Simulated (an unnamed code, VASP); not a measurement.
# BaAg2N2 in VASP and in the unnamed code

```
Ba Ag N
1.0
    -2.06439    2.06439    4.87433
     2.06439   -2.06439    4.87433
     2.06439    2.06439   -4.87433
Ba Ag N
1 2 2
Direct
  0.00000 0.00000 0.00000
  0.75000 0.25000 0.50000
  0.25000 0.75000 0.50000
  0.38420 0.38420 0.00000
  0.61580 0.61580 0.00000
```

Alike in both runs: task single point; functional PBE; k mesh 6 × 6 × 6; occupations gaussian, width 0.1 eV; no spin polarisation.

|  | VASP | unnamed code |
| --- | --- | --- |
| version | VASP 6.6.1 | unnamed code |
| potentials or method | VASP PAW PBE potentials, release 64 (Ba_sv, Ag_sv_GW, N) | scalar-relativistic, plane waves, PAW |
| plane-wave cutoff (eV) | 700 | 420 |
| valence electrons in the cell | 58 | 58 |

VASP gave:

- gap on the k mesh at the Fermi level (eV): none
- pressure (GPa): 1.9
- traceless stress, the component that is largest in VASP (GPa): 4.97
- rms of the force components (eV/Å): 0.189

What did the unnamed code give for the same quantities?

gap on the k mesh at the Fermi level (eV): none; pressure (GPa): 1.1; traceless stress, the component that is largest in VASP (GPa): 4.66; rms of the force components (eV/Å): 0.198.

Atom by atom the forces differ by 0.009 eV/Å (rms over components). A gap of «none» marks a metal or a gap that the smearing closes.

Spin-orbit coupling is off throughout.
